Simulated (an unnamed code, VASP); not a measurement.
# Two plane-wave programs on Pt

Contents of INCAR:

```
SYSTEM = Pt
PREC     = Accurate       ! precision mode
ENCUT    = 500            ! plane-wave cutoff, eV
EDIFF    = 1E-6           ! SCF threshold, eV
ISMEAR   = 0              ! smearing method
SIGMA    = 0.1            ! smearing width, eV
LREAL    = .FALSE.        ! projectors in reciprocal space
LASPH    = .TRUE.         ! aspherical terms in the spheres
NELM     = 120            ! most SCF steps
ALGO     = Normal         ! electronic algorithm
ISIF     = 2              ! what is computed and relaxed
LWAVE    = .FALSE.        ! write WAVECAR
LCHARG   = .FALSE.        ! write CHGCAR
NBANDS   = 11             ! bands
GGA_COMPAT= .FALSE.
```

File KPOINTS:

```
Automatic mesh
0
G
  8 8 8
  0 0 0
```

POSCAR

```
Pt
1.0
    0.0000000000      1.9600000000      1.9600000000
    1.9600000000      0.0000000000      1.9600000000
    1.9600000000      1.9600000000      0.0000000000
Pt
1
Direct
    0.0000000000      0.0000000000      0.0000000000
```

Input for the unnamed code:

```yaml
crystal:
  lattice:
    - [0.0, 1.96, 1.96]
    - [1.96, 0.0, 1.96]
    - [1.96, 1.96, 0.0]
  atoms:
    - { symbol: Pt, position: [0.0, 0.0, 0.0] }
basis:
  ecutwfc: 420
kpoints:
  mp_grid: { grid: [8, 8, 8] }
hamiltonian:
  xc: lda
  pseudopotentials: { kind: paw, paw: { folder: soft_1 } }
scf:
  occupations: { method: gaussian, width: 0.1 }
output:
  forces: true
  stress: true
  eigenvalues: true
```

Alike in both runs: task single point; functional LDA; k mesh 8 × 8 × 8; occupations gaussian, width 0.1 eV; no spin polarisation.

|  | VASP | unnamed code |
| --- | --- | --- |
| version | VASP 6.6.1 | unnamed code |
| potentials or method | VASP PAW LDA potentials, release 64 (Pt), cutoff 500 eV | scalar-relativistic, plane waves, PAW |
| valence electrons in the cell | 10 | 18 |

|  | VASP | unnamed code | unnamed code less VASP |
| --- | --- | --- | --- |
| gap on the k mesh at the Fermi level (eV) | none | none | - |
| pressure (GPa) | -5.8 | -6.5 | -0.69 |

LDA's correlation is that of Perdew and Zunger in VASP and of Perdew and Wang (1992) in the unnamed code. A gap of «none» marks a metal or a gap that the smearing closes. VASP's potentials hold 10 valence electrons a cell and the unnamed code's 18, so a difference there can come from the potentials and not from the codes.

Neither program's run includes spin-orbit coupling.

How long it took:

|  | unnamed code | VASP |
| --- | --- | --- |
| wall time | 0.38 s | not given |
| run on | 4 threads | 1 core |
| processor | Intel Xeon Platinum 8375C (Ice Lake) | Intel Xeon Platinum 8488C (Sapphire Rapids) |
| launch command | `dft run input.yaml --threads 4 --pin off --max-ram 10240MiB --backend cpu --events-out ev --progress --plain --runs-dir out` | `mpirun -np 1 vasp_std > vasp.out` |

Each time is that of a single run on a shared host, so it is rough. A time includes anything else that the run computed. The unnamed code was a development build.
